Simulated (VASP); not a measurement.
# Li (P6_3/mmc) in VASP: further runs

Li is run at these levels: PBEsol; tasks: single point, relaxation of shape and atoms at fixed volume.

Program: VASP 6.6.1. These are calculated values, not measurements. Logs are shortened: lines on timing, memory, paths and dates and some standing lists are left out, and cuts for length are marked.

### 1 The cell of the first run

It takes space group P6_3/mmc (No. 194, hexagonal). The conventional cell has a = 3.058 Å, b = 3.058 Å, c = 4.998 Å, α = 90.00°, β = 90.00°, γ = 120.00°. Li (site symmetry -6m2) has 12 Li at 3.06 Å within 4.0 Å.

This isn't the form of Li at room conditions, which is bcc.

### 2 Single point, PBEsol

Contents of INCAR:

```
SYSTEM = Li
ALGO     = Normal         ! electronic algorithm
EDIFF    = 1E-7           ! SCF threshold, eV
ENCUT    = 520            ! plane-wave cutoff, eV
GGA      = PS             ! functional
ISIF     = 2              ! what is computed and relaxed
ISMEAR   = -1             ! smearing method
LASPH    = .TRUE.         ! aspherical terms in the spheres
LCHARG   = .FALSE.        ! write CHGCAR
LREAL    = .FALSE.        ! projectors in reciprocal space
LWAVE    = .FALSE.        ! write WAVECAR
NBANDS   = 10             ! bands
NELM     = 60             ! most SCF steps
PREC     = Accurate       ! precision mode
SIGMA    = 0.1            ! smearing width, eV
```

Contents of KPOINTS:

```
k-points
0
G
  14 14 8
  0 0 0
```

Contents of POSCAR:

```
Li
1.0
    3.0575567757      0.0000000000      0.0000000000
   -1.5287783879      2.6479218413      0.0000000000
    0.0000000000      0.0000000000      4.9984062956
Li
2
Direct
    0.3333333333      0.6666666667      0.2500000000
    0.6666666667      0.3333333333      0.7500000000
```

Potentials or basis: VASP PAW PBE potentials, release 64 (Li_sv).

Run with:

```console
cat potpaw_PBE.64/Li_sv/POTCAR > POTCAR
mpirun -np 1 vasp_std > vasp.out
```

OUTCAR:

```text
SYSTEM = Li
   EDIFF = 1E-7
   ENCUT = 520
   GGA = PS
   ISIF = 2
   ISMEAR = -1
   LASPH = .TRUE.
   LREAL = .FALSE.
   NELM = 60
   PREC = Accurate

 ion  position               nearest neighbor table
   1  0.333  0.667  0.250-
   2  0.667  0.333  0.750-

  LATTYP: Found a hexagonal cell.
 ALAT       =     3.0575567757
 C/A-ratio  =     1.6347713754

  Lattice vectors:

 A1 = (   3.0575567757,   0.0000000000,   0.0000000000)
 A2 = (  -1.5287783879,   2.6479218413,   0.0000000000)
 A3 = (   0.0000000000,   0.0000000000,   4.9984062956)

Analysis of symmetry for initial positions (statically):
=====================================================================
 Subroutine PRICEL returns:
 Original cell was already a primitive cell.

 Routine SETGRP: Setting up the symmetry group for a
 hexagonal supercell.

 Subroutine GETGRP returns: Found 24 space group operations
 (whereof 12 operations were pure point group operations)
 out of a pool of 24 trial point group operations.

The static configuration has the point symmetry D_3d.
 The point group associated with its full space group is D_6h.

Analysis of symmetry for dynamics (positions and initial velocities):
=====================================================================
 Subroutine PRICEL returns:
 Original cell was already a primitive cell.

 Routine SETGRP: Setting up the symmetry group for a
 hexagonal supercell.

 Subroutine GETGRP returns: Found 24 space group operations
 (whereof 12 operations were pure point group operations)
 out of a pool of 24 trial point group operations.

The dynamic configuration has the point symmetry D_3d.
 The point group associated with its full space group is D_6h.

 Subroutine INISYM returns: Found 24 space group operations
 (whereof 12 operations are pure point group operations),
 and found     1 'primitive' translations

----------------------------------------------------------------------------------------

                                     Primitive cell

  volume of cell :      40.4680

  direct lattice vectors                    reciprocal lattice vectors
     3.057556776  0.000000000  0.000000000     0.327058522  0.188827326  0.000000000
    -1.528778388  2.647921841  0.000000000     0.000000000  0.377654651  0.000000000
     0.000000000  0.000000000  4.998406296     0.000000000  0.000000000  0.200063769

  length of vectors
     3.057556776  3.057556776  4.998406296     0.377654651  0.377654651  0.200063769

  position of ions in fractional coordinates (direct lattice)
     0.333333333  0.666666667  0.250000000
     0.666666667  0.333333333  0.750000000

  ion indices of the primitive-cell ions
   primitive index   ion index
                 1           1
                 2           2

----------------------------------------------------------------------------------------

 KPOINTS: k-points

Automatic generation of k-mesh.
 Grid dimensions read from file:
 generate k-points for:   14   14    8

 Generating k-lattice:

  Cartesian coordinates                     Fractional coordinates (reciprocal lattice)
     0.023361323  0.013487666  0.000000000     0.071428571  0.000000000  0.000000000
     0.000000000  0.026975332  0.000000000     0.000000000  0.071428571  0.000000000
     0.000000000  0.000000000  0.025007971     0.000000000  0.000000000  0.125000000

  Length of vectors
     0.026975332  0.026975332  0.025007971

  Shift w.r.t. Gamma in fractional coordinates (k-lattice)
     0.000000000  0.000000000  0.000000000

 Subroutine IBZKPT returns following result:
 ===========================================

 Found    120 irreducible k-points:

 Following reciprocal coordinates:
            Coordinates               Weight
  0.000000  0.000000  0.000000      1.000000
  0.071429 -0.000000  0.000000      6.000000
  0.142857 -0.000000  0.000000      6.000000
  0.214286 -0.000000  0.000000      6.000000
  0.285714 -0.000000  0.000000      6.000000
  0.357143 -0.000000  0.000000      6.000000
[... 16 lines left out ...]
  0.285714  0.285714  0.000000      6.000000
  0.357143  0.285714  0.000000      6.000000
 [... further k-points ...]
   k-points           NKPTS =    120   k-points in BZ     NKDIM =    120   number of bands    NBANDS=     10
   number of dos      NEDOS =    301   number of ions     NIONS =      2
   total plane-waves  NPLWV =  23040
   dimension x,y,z NGX =    24 NGY =   24 NGZ =   40
   dimension x,y,z NGXF=    48 NGYF=   48 NGZF=   80
   ions per type =               2
   NGX,Y,Z   is equivalent  to a cutoff of  13.05, 13.05, 13.30 a.u.
   NGXF,Y,Z  is equivalent  to a cutoff of  26.10, 26.10, 26.61 a.u.
 SYSTEM =  Li
   PREC   = accura    normal or accurate (medium, high low for compatibility)
   ISTART =      0    job   : 0-new  1-cont  2-samecut
   ICHARG =      2    charge: 1-file 2-atom 10-const
   ISPIN  =      1    spin polarized calculation?
   LNONCOLLINEAR =      F non collinear calculations
   LSORBIT =      F    spin-orbit coupling
   LASPH  =      T    aspherical Exc in radial PAW
   ENCUT  =  520.0 eV  38.22 Ry    6.18 a.u.   5.69  5.69  9.29*2*pi/ulx,y,z
   NELM   =     60;   NELMIN=  2; NELMDL= -5     # of ELM steps
   EDIFF  = 0.1E-06   stopping-criterion for ELM
   LREAL  =      F    real-space projection
   EDIFFG = 0.1E-05   stopping-criterion for IOM
   NSW    =      0    number of steps for IOM
   IBRION =     -1    ionic relax: 0-MD 1-quasi-New 2-CG
   NFREE  =      0    steps in history (QN), initial steepest desc. (CG)
   ISIF   =      2    stress and relaxation
   ISYM   =      2    0-nonsym 1-usesym 2-fastsym
   POTIM  = 0.5000    time-step for ionic-motion
   TEBEG  =    0.0;   TEEND  =   0.0 temperature during run
   PSTRESS=    0.0 pullay stress
   NELECT =       6.0000    total number of electrons
   NUPDOWN=      -1.0000    fix difference up-down
   EMIN   =  10.00;   EMAX   =-10.00  energy-range for DOS
   EFERMI =   0.00;   METHOD = LEGACY
   ISMEAR =    -1;   SIGMA  =   0.10  broadening in eV -4-tet -1-fermi 0-gaus
   EFERMI_NEDOS =   21; number of points for ismear=-14 and -15
   IALGO  =     38    algorithm
   IMIX   =      4    mixing-type and parameters
     AMIX     =   0.40;   BMIX     =  1.00
     AMIX_MAG =   1.60;   BMIX_MAG =  1.00
  volume/ion in A,a.u.               =      20.23       136.55
  Fermi-wavevector in a.u.,A,eV,Ry     =   0.866473  1.637396 10.214911  0.750775
  Thomas-Fermi vector in A             =   1.984867
   LORBIT       =      0    0 simple, 1 ext, 2 COOP (PROOUT), +10 PAW based schemes
   GGA     = PS    functional components
   LHFCALC =     F    Hartree Fock is set to
   AEXX    =    0.0000 exact exchange contribution
   IVDW    =     0    specifies the selected vdW correction
   LEPSILON=     F    determine dielectric tensor
   LRPA    =     F    only Hartree local field effects (RPA)
 non-spin polarized calculation
  energy-cutoff  :      520.00
  volume of cell :       40.47
 maximum number of plane-waves:      1108
 NGX is ok and might be reduce to    24

 number of electron       6.0000000 magnetization

 Free energy of the ion-electron system (eV)
  ---------------------------------------------------
  ext. energy  EPLUGINS =         0.00000000
  ---------------------------------------------------
  free energy    TOTEN  =        -3.95166177 eV

  energy without entropy =       -3.92093061  energy(sigma->0) =       -3.93629619

 E-fermi :   0.6156     XC(G=0):  -7.0219

 val. band max:        0.6076687432   @ k =   0.0000   0.0000   0.0000
 cond. band min:       0.6269765059   @ k =   0.1429  -0.0000   0.1250
 fundamental gap:      0.0193077627
 Fermi energy:         0.6156469495

 k-point     1 :       0.0000    0.0000    0.0000
  band No.  band energies     occupation
      1     -45.2775      2.00000
      2     -45.2584      2.00000
      3      -2.9257      2.00000
      4       0.6077      1.03987
      5       3.5613      0.00000
      6      13.1293      0.00000
      7      13.1293      0.00000
      8      14.5268      0.00000
      9      14.5268      0.00000
     10      15.1264      0.00000

 k-point     2 :       0.0714   -0.0000    0.0000
  band No.  band energies     occupation
      1     -45.2766      2.00000
      2     -45.2580      2.00000
      3      -2.8445      2.00000
      4       0.7150      0.54036
      5       3.5918      0.00000
      6      12.2393      0.00000
      7      12.5186      0.00000
      8      14.5082      0.00000
      9      14.9049      0.00000
     10      15.0385      0.00000

 k-point     3 :       0.1429   -0.0000    0.0000
  band No.  band energies     occupation
      1     -45.2743      2.00000
      2     -45.2568      2.00000
      3      -2.6010      2.00000
      4       1.0368      0.02922
      5       3.6759      0.00000
      6      10.4986      0.00000
      7      11.5684      0.00000
      8      14.4059      0.00000
      9      14.5365      0.00000
     10      14.9848      0.00000

 k-point     4 :       0.2143   -0.0000    0.0000
  band No.  band energies     occupation
      1     -45.2707      2.00000
      2     -45.2553      2.00000
      3      -2.1947      2.00000
      4       1.5720      0.00014
      5       3.7737      0.00000
      6       8.7282      0.00000
      7      10.7062      0.00000
      8      13.1276      0.00000
      9      13.2379      0.00000
     10      14.5102      0.00000
[... 222 lines left out ...]
 k-point    22 :       0.3571    0.2143    0.0000
  band No.  band energies     occupation
      1     -45.2562      2.00000
      2     -45.2522      2.00000
      3       0.9766      0.05272
      4       2.4799      0.00000
      5       4.6740      0.00000
      6       5.6831      0.00000
      7       6.9366      0.00000
      8       7.4557      0.00000
      9      10.7582      0.00000
     10      10.8794      0.00000

 k-point    23 :       0.2857    0.2857    0.0000
  band No.  band energies     occupation
      1     -45.2558      2.00000
      2     -45.2523      2.00000
      3       0.9712      0.05556
      4       3.4435      0.00000
      5       3.4811      0.00000
      6       5.6308      0.00000
      7       6.9557      0.00000
      8       8.1630      0.00000
      9       9.7931      0.00000
     10      11.1352      0.00000

 k-point    24 :       0.3571    0.2857    0.0000
  band No.  band energies     occupation
      1     -45.2544      2.00000
      2     -45.2529      2.00000
      3       1.7048      0.00004
      4       2.5835      0.00000
      5       3.4443      0.00000
      6       6.5902      0.00000
      7       6.8976      0.00000
      8       7.2910      0.00000
      9       9.3926      0.00000
     10      11.0641      0.00000

 [... further k-points ...]

------------------------ aborting loop because EDIFF is reached ----------------------------------------

  FORCE on cell =-STRESS in cart. coord.  units (eV):
  Direction    XX          YY          ZZ          XY          YZ          ZX
  --------------------------------------------------------------------------------------
  -------------------------------------------------------------------------------------
  Total       -0.0233264     -0.0233264     -0.0213815      0.0000000      0.0000000      0.0000000
  in kB       -0.9235198     -0.9235198     -0.8465188      0.0000000      0.0000000      0.0000000
  external PRESSURE =      -0.8978528 kB  Pullay stress =       0.0000000 kB

 VOLUME and BASIS-vectors are now :
 -----------------------------------------------------------------------------
  energy-cutoff  :      520.00
  volume of cell :       40.47
      direct lattice vectors                 reciprocal lattice vectors
     3.057556776  0.000000000  0.000000000     0.327058522  0.188827326  0.000000000
    -1.528778388  2.647921841  0.000000000     0.000000000  0.377654651  0.000000000
     0.000000000  0.000000000  4.998406296     0.000000000  0.000000000  0.200063769

 POSITION                                       TOTAL-FORCE (eV/Angst)
 -----------------------------------------------------------------------------------
     -0.00000      1.76528      1.24960         0.000000     -0.000000      0.000000
      1.52878      0.88264      3.74880        -0.000000      0.000000      0.000000
 -----------------------------------------------------------------------------------
    total drift:                               -0.000000      0.000000     -0.000000

  FREE ENERGIE OF THE ION-ELECTRON SYSTEM (eV)
  ---------------------------------------------------
  free  energy   TOTEN  =        -3.9516617663 eV

  energy  without entropy=       -3.9209306100  energy(sigma->0) =       -3.93629619
```

It took 17 s on 1 thread of Intel Xeon 8481C, shared host; peak memory 0.17 GiB.

What came out:

- Free energy: -3.9517 eV
- Band gap on the k mesh: zero (bands 3 and 4 overlap by 4.36 eV)

Caveat: the cutoff is under 1.25 times the usual one of these potentials, so pressure, stress and relaxed cells hold a basis-set (Pulay) error; the PAW data sets were made with another functional, which shifts forces and pressure a little.

(Continued in part 2 of 2.)

The gap in the log of VASP goes by the Fermi energy; the results here count the filled bands.